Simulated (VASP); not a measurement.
# ZnPtC6N6 (Fm-3m) in VASP: single point with PBE

Aim: the single point of ZnPtC6N6 with PBE.

Program: VASP 6.6.1. These are calculated values, not measurements. Logs are shortened: lines on timing, memory, paths and dates and some standing lists are left out, and cuts for length are marked.

### Step 1. The cell of the first run

It takes space group Fm-3m (No. 225, cubic). Conventional cell: a = 10.519 Å, b = 10.519 Å, c = 10.519 Å, α = 90.00°, β = 90.00°, γ = 90.00°. Within 2.8 Å of Zn (site symmetry m-3m) lie 6 N at 2.10 Å. Pt (site symmetry m-3m) has 6 C at 2.00 Å within 2.7 Å. Within 1.6 Å of C (site symmetry 4mm) lie 1 N at 1.16 Å. N (site symmetry 4mm) has 1 C at 1.16 Å within 1.6 Å.

### Step 2. Single point, PBE

Input file INCAR:

```
SYSTEM = ZnPtC6N6
ALGO = Normal
EDIFF = 1E-6
ENCUT = 700
GGA = PE
GGA_COMPAT = .False.
ISIF = 2
ISMEAR = -1
LASPH = .True.
LCHARG = .False.
LREAL = .False.
LWAVE = .False.
NBANDS = 55
NELM = 120
PREC = Accurate
SIGMA = 0.05
```

Input file KPOINTS:

```
k-points
0
Gamma
  6 6 6
  0 0 0
```

Input file POSCAR:

```
ZnPtC6N6
1.0
    0.0000000000      5.2593000000      5.2593000000
    5.2593000000      0.0000000000      5.2593000000
    5.2593000000      5.2593000000      0.0000000000
Zn Pt C N
1 1 6 6
Direct
    0.5000000000      0.5000000000      0.5000000000
    0.0000000000      0.0000000000      0.0000000000
    0.1902532872      0.1902532872      0.8097467128
    0.8097467128      0.8097467128      0.1902532872
    0.8097467128      0.1902532872      0.1902532872
    0.1902532872      0.8097467128      0.8097467128
    0.1902532872      0.8097467128      0.1902532872
    0.8097467128      0.1902532872      0.8097467128
    0.3001421816      0.3001421816      0.6998578184
    0.6998578184      0.6998578184      0.3001421816
    0.6998578184      0.3001421816      0.3001421816
    0.3001421816      0.6998578184      0.6998578184
    0.3001421816      0.6998578184      0.3001421816
    0.6998578184      0.3001421816      0.6998578184
```

Potentials or basis: VASP PAW PBE potentials, release 64 (Zn, Pt_sv_GW, C, N).

Run with:

```sh
> cat potpaw_PBE.64/Zn/POTCAR potpaw_PBE.64/Pt_sv_GW/POTCAR potpaw_PBE.64/C/POTCAR potpaw_PBE.64/N/POTCAR > POTCAR
> mpirun -np 1 vasp_std > vasp.out
```

OUTCAR:

```text
SYSTEM = ZnPtC6N6
   EDIFF = 1E-6
   ENCUT = 700
   GGA = PE
   ISIF = 2
   ISMEAR = -1
   LASPH = .True.
   LREAL = .False.
   NELM = 120
   PREC = Accurate

 ion  position               nearest neighbor table
   1  0.500  0.500  0.500-   9 2.10  10 2.10  11 2.10  12 2.10  13 2.10  14 2.10
   2  0.000  0.000  0.000-   3 2.00   4 2.00   5 2.00   6 2.00   7 2.00   8 2.00
   3  0.190  0.190  0.810-   9 1.16   2 2.00
   4  0.810  0.810  0.190-  10 1.16   2 2.00
   5  0.810  0.190  0.190-  11 1.16   2 2.00
   6  0.190  0.810  0.810-  12 1.16   2 2.00
   7  0.190  0.810  0.190-  13 1.16   2 2.00
   8  0.810  0.190  0.810-  14 1.16   2 2.00
   9  0.300  0.300  0.700-   3 1.16   1 2.10
  10  0.700  0.700  0.300-   4 1.16   1 2.10
  11  0.700  0.300  0.300-   5 1.16   1 2.10
  12  0.300  0.700  0.700-   6 1.16   1 2.10
  13  0.300  0.700  0.300-   7 1.16   1 2.10
  14  0.700  0.300  0.700-   8 1.16   1 2.10

  LATTYP: Found a face centered cubic cell.
 ALAT       =    10.5186000000

  Lattice vectors:

 A1 = (   0.0000000000,   5.2593000000,   5.2593000000)
 A2 = (   5.2593000000,   0.0000000000,   5.2593000000)
 A3 = (   5.2593000000,   5.2593000000,   0.0000000000)

Analysis of symmetry for initial positions (statically):
=====================================================================
 Subroutine PRICEL returns:
 Original cell was already a primitive cell.

 Routine SETGRP: Setting up the symmetry group for a
 face centered cubic supercell.

 Subroutine GETGRP returns: Found 48 space group operations
 (whereof 48 operations were pure point group operations)
 out of a pool of 48 trial point group operations.

The static configuration has the point symmetry O_h .

Analysis of symmetry for dynamics (positions and initial velocities):
=====================================================================
 Subroutine PRICEL returns:
 Original cell was already a primitive cell.

 Routine SETGRP: Setting up the symmetry group for a
 face centered cubic supercell.

 Subroutine GETGRP returns: Found 48 space group operations
 (whereof 48 operations were pure point group operations)
 out of a pool of 48 trial point group operations.

The dynamic configuration has the point symmetry O_h .

 Subroutine INISYM returns: Found 48 space group operations
 (whereof 48 operations are pure point group operations),
 and found     1 'primitive' translations

[... 120 lines left out ...]
   NELECT =      84.0000    total number of electrons
   NUPDOWN=      -1.0000    fix difference up-down
   EMIN   =  10.00;   EMAX   =-10.00  energy-range for DOS
   EFERMI =   0.00;   METHOD = LEGACY
   ISMEAR =    -1;   SIGMA  =   0.05  broadening in eV -4-tet -1-fermi 0-gaus
   EFERMI_NEDOS =   21; number of points for ismear=-14 and -15
   IALGO  =     38    algorithm
   IMIX   =      4    mixing-type and parameters
     AMIX     =   0.40;   BMIX     =  1.00
     AMIX_MAG =   1.60;   BMIX_MAG =  1.00
  volume/ion in A,a.u.               =      20.78       140.24
  Fermi-wavevector in a.u.,A,eV,Ry     =   1.082007  2.044696 15.928867  1.170739
  Thomas-Fermi vector in A             =   2.218038
   LORBIT       =      0    0 simple, 1 ext, 2 COOP (PROOUT), +10 PAW based schemes
   GGA     = PE    functional components
   LHFCALC =     F    Hartree Fock is set to
   AEXX    =    0.0000 exact exchange contribution
   IVDW    =     0    specifies the selected vdW correction
   LEPSILON=     F    determine dielectric tensor
   LRPA    =     F    only Hartree local field effects (RPA)
 non-spin polarized calculation
  energy-cutoff  :      700.00
  volume of cell :      290.95
 maximum number of plane-waves:     12278
   NGX = 33   NGY = 33   NGZ = 33

 number of electron      84.0000010 magnetization

 Free energy of the ion-electron system (eV)
  ---------------------------------------------------
  ext. energy  EPLUGINS =         0.00000000
  ---------------------------------------------------
  free energy    TOTEN  =      -108.17487954 eV

  energy without entropy =     -108.17487954  energy(sigma->0) =     -108.17487954

 E-fermi :  -1.9602     XC(G=0):  -6.8327

 val. band max:       -3.3278741108   @ k =   0.5000   0.0000   0.0000
 cond. band min:       1.6736188209   @ k =   0.5000   0.5000   0.0000
 fundamental gap:      5.0014929317
 Fermi energy:        -1.9602029847

 k-point     1 :       0.0000    0.0000    0.0000
  band No.  band energies     occupation
      1    -102.6952      2.00000
      2     -56.7427      2.00000
      3     -56.7427      2.00000
      4     -56.7427      2.00000
      5     -19.2142      2.00000
      6     -18.9858      2.00000
[... 901 lines left out ...]
     53       3.8692      0.00000
     54       4.1553      0.00000
 [bands above 54 left out]

------------------------ aborting loop because EDIFF is reached ----------------------------------------

  FORCE on cell =-STRESS in cart. coord.  units (eV):
  Direction    XX          YY          ZZ          XY          YZ          ZX
  --------------------------------------------------------------------------------------
  -------------------------------------------------------------------------------------
  Total        4.6716087      4.6716087      4.6716087      0.0000000     -0.0000000      0.0000000
  in kB       25.7254636     25.7254636     25.7254636      0.0000000     -0.0000000      0.0000000
  external PRESSURE =      25.7254636 kB  Pullay stress =       0.0000000 kB

 VOLUME and BASIS-vectors are now :
 -----------------------------------------------------------------------------
  energy-cutoff  :      700.00
  volume of cell :      290.95
      direct lattice vectors                 reciprocal lattice vectors
     0.000000000  5.259300000  5.259300000    -0.095069686  0.095069686  0.095069686
     5.259300000  0.000000000  5.259300000     0.095069686 -0.095069686  0.095069686
     5.259300000  5.259300000  0.000000000     0.095069686  0.095069686 -0.095069686

 POSITION                                       TOTAL-FORCE (eV/Angst)
 -----------------------------------------------------------------------------------
      5.25930      5.25930      5.25930         0.000000      0.000000      0.000000
      0.00000      0.00000      0.00000        -0.000000      0.000000      0.000000
      5.25930      5.25930      2.00120         0.000000      0.000000     -0.445495
      5.25930      5.25930      8.51740         0.000000      0.000000      0.445495
      2.00120      5.25930      5.25930        -0.445495      0.000000      0.000000
      8.51740      5.25930      5.25930         0.445495      0.000000      0.000000
      5.25930      2.00120      5.25930         0.000000     -0.445495      0.000000
      5.25930      8.51740      5.25930         0.000000      0.445495      0.000000
      5.25930      5.25930      3.15708         0.000000      0.000000      0.408152
      5.25930      5.25930      7.36152         0.000000      0.000000     -0.408152
      3.15708      5.25930      5.25930         0.408152      0.000000      0.000000
      7.36152      5.25930      5.25930        -0.408152      0.000000      0.000000
      5.25930      3.15708      5.25930         0.000000      0.408152      0.000000
      5.25930      7.36152      5.25930         0.000000     -0.408152      0.000000
 -----------------------------------------------------------------------------------
    total drift:                                0.000000      0.000000     -0.000000

  FREE ENERGIE OF THE ION-ELECTRON SYSTEM (eV)
  ---------------------------------------------------
  free  energy   TOTEN  =      -108.1748795441 eV

  energy  without entropy=     -108.1748795441  energy(sigma->0) =     -108.17487954
```

stdout:

```text
POSCAR found type information on POSCAR ZnPtC N
 POSCAR found :  4 types and      14 ions
 scaLAPACK will be used
 LDA part: xc-table for (Slater+PW92), standard interpolation
 POSCAR, INCAR and KPOINTS ok, starting setup
 FFT: planning ... GRIDC
 FFT: planning ... GRID_SOFT
 FFT: planning ... GRID
 WAVECAR not read
 entering main loop
```

It took 9.5 min on 1 thread of Intel Xeon Platinum 8375C at 2.90GHz (Ice Lake), shared host; peak memory 0.83 GiB.

What came out:

```yaml
Free_energy: -108.1749 eV
Pressure: 2.6 GPa
Largest_force: 0.445 eV/Å
Band_gap_on_the_k_mesh: 5.00 eV (least direct gap 5.16 eV)
```

Forces in eV/Å, atoms in the order of the input:
```
Zn   0.000  0.000  0.000
Pt   0.000  0.000  0.000
C    0.000  0.000 -0.445
C    0.000  0.000  0.445
C   -0.445  0.000  0.000
C    0.445  0.000  0.000
C    0.000 -0.445  0.000
C    0.000  0.445  0.000
N    0.000  0.000  0.408
N    0.000  0.000 -0.408
N    0.408  0.000  0.000
N   -0.408  0.000  0.000
N    0.000  0.408  0.000
N    0.000 -0.408  0.000
```

Caveat: spin-orbit coupling is left out, which moves the levels of the heavy elements.
